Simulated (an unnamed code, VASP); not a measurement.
## Ti2H: VASP beside the unnamed code

```xyz
6
Lattice="2.9376 0.0000 0.0000 -1.4688 2.5441 0.0000 0.0000 0.0000 9.6424" Properties=species:S:1:pos:R:3 pbc="T T T"
Ti    0.0000    1.6960    5.9308
Ti    1.4688    0.8480    1.1096
Ti    0.0000    1.6960    8.5328
Ti    1.4688    0.8480    3.7116
H     0.0000    1.6960    2.4106
H     1.4688    0.8480    7.2318
```

Alike in both runs: functional PBE; k mesh 6 × 6 × 2; occupations gaussian, width 0.1 eV; no spin polarisation.

The unnamed code relaxed the structure, and its values are those at the end. VASP's run is a single point on that final structure, the one shown.

|  | VASP | unnamed code |
| --- | --- | --- |
| version | VASP 6.6.1 | unnamed code |
| potentials or method | VASP PAW PBE potentials, release 64 (Ti_sv, H), cutoff 520 eV | scalar-relativistic, plane waves, PAW |
| valence electrons in the cell | 50 | 50 |

|  | VASP | unnamed code | unnamed code less VASP |
| --- | --- | --- | --- |
| gap on the k mesh at the Fermi level (eV) | none | none | - |
| pressure (GPa) | -0.2 | 0.0 | +0.20 |
| rms of the force components (eV/Å) | 0.007 | 0.000 | -0.0070 |

A gap of «none» marks a metal or a gap that the smearing closes.

The k mesh is coarse, so the values compare programs but aren't converged.

How long it took:

- unnamed code: 20 s of wall time on 1 thread of an Arm Neoverse V1, started by `dft run input.yaml --threads 1 --pin off --max-ram 2560MiB --backend cpu --events-out ev --progress --plain --runs-dir out`.

Each time is that of a single run on a shared host, so it is rough. The unnamed code's time covers its whole relaxation, of 9 steps. The unnamed code was a development build. These times show the scale of the cost.
